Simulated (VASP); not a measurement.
## Ga2AsN: relaxation of cell and atoms with PBE

Crystal: Ga2AsN.

```
CELL_PARAMETERS angstrom
-2.42256 2.42256 4.84512
2.42256 -2.42256 4.84512
2.42256 2.42256 -4.84512
ATOMIC_POSITIONS crystal
N 0.00000 0.00000 0.00000
N 0.25000 0.75000 0.50000
Ga 0.62500 0.62500 0.50000
Ga 0.87500 0.37500 0.00000
Ga 0.12500 0.12500 0.50000
Ga 0.37500 0.87500 0.00000
As 0.50000 0.50000 0.00000
As 0.75000 0.25000 0.50000
```

```json
{
  "Program": "VASP 6.6.1",
  "Task": "relaxation of cell and atoms",
  "Functional": "PBE",
  "Potentials or basis": "VASP PAW PBE potentials, release 64 (N, Ga_d, As)",
  "Cutoff": "800 eV",
  "k mesh": "6 × 6 × 6",
  "Occupations": "fermi-dirac, width 0.02 eV",
  "Spin": "no spin polarisation",
  "Dipole correction": "no",
  "Second try": "timeout",
  "Further INCAR settings": "ALGO = Normal; EDIFF = 1e-07; IBRION = 2; EDIFFG = -0.005; NSW = 80; ISIF = 3"
}
```

```yaml
Relaxed_volume: 16.80 Å³/atom
Relaxed_cell: a = 6.214 Å, b = 6.214 Å, c = 6.214 Å, α = 130.82°, β = 130.82°, γ = 72.10°
Space_group_after_relaxing_to_0.1_Å: I-42d (No. 122)
Energy_gained_by_relaxing: 797.0 meV/atom
Ionic_steps: 15
Pressure_after_relaxing: 0.0 GPa
Band_gap_on_the_k_mesh: 0.35 eV
```

Step by step:
| step | energy change (eV) | largest force (eV/Å) | pressure (GPa) | volume (Å³) |
| --- | --- | --- | --- | --- |
| 1 | 0.0000 | 7.3123 | 37.95 | 113.74 |
| 2 | -3.7205 | 0.1858 | -14.39 | 178.67 |
| 3 | -5.6718 | 1.3602 | -6.38 | 147.54 |
| 4 | -5.6820 | 1.4827 | -5.62 | 146.11 |
| 5 | -5.6822 | 1.5795 | -4.99 | 145.03 |
| 6 | -6.2470 | 0.8051 | -1.20 | 136.78 |
| 7 | -6.3466 | 0.2524 | 2.08 | 131.87 |
| 8 | -6.3734 | 0.0903 | -0.35 | 134.81 |
| 9 | -6.3746 | 0.0342 | 0.05 | 134.30 |
| 10 | -6.3755 | 0.0155 | -0.01 | 134.38 |
| 11 | -6.3760 | 0.0057 | -0.07 | 134.48 |
| 12 | -6.3761 | 0.0123 | -0.10 | 134.51 |
| 13 | -6.3762 | 0.0080 | 0.08 | 134.26 |
| 14 | -6.3762 | 0.0103 | 0.03 | 134.35 |
| 15 | -6.3762 | 0.0014 | 0.00 | 134.37 |

Final structure:
```yaml
crystal:
  lattice:
    - [-2.58581, 2.58581, 5.02407]
    - [2.58581, -2.58581, 5.02407]
    - [2.58581, 2.58581, -5.02407]
  atoms:
    - { symbol: N, position: [0.00000, 0.00000, 0.00000] }
    - { symbol: N, position: [0.25000, 0.75000, 0.50000] }
    - { symbol: Ga, position: [0.62500, 0.69577, 0.57077] }
    - { symbol: Ga, position: [0.94577, 0.37500, 0.07077] }
    - { symbol: Ga, position: [0.12500, 0.05423, 0.42923] }
    - { symbol: Ga, position: [0.30423, 0.87500, 0.92923] }
    - { symbol: As, position: [0.50000, 0.50000, 0.00000] }
    - { symbol: As, position: [0.75000, 0.25000, 0.50000] }
```

Levels at points of the mesh, in eV from the valence-band top:
```csv
k point,band 33,band 34,band 35,band 36,band 37,band 38,band 39,band 40
"(0.00, 0.00, 0.00)",-2.38,-0.32,-0.32,0.00,0.35,1.66,2.50,4.44
"(0.50, 0.00, 0.00)",-2.39,-1.65,-1.41,-0.21,3.04,3.13,3.86,4.04
"(0.50, 0.50, 0.00)",-1.23,-1.23,-0.31,-0.31,1.72,1.72,4.15,4.15
"(0.50, 0.50, 0.50)",-1.79,-1.79,-0.90,-0.90,1.72,1.72,3.18,3.18
```

Run time: 13 min on 8 MPI ranks on Intel(R) Xeon(R) Platinum 8488C (Sapphire Rapids) (shared host), peak memory 0.65 GiB a rank.

Caveat: the volume moved by over 15 % at a fixed basis, so the end points are rough; semilocal functionals underestimate gaps, and a narrow one can read as zero.
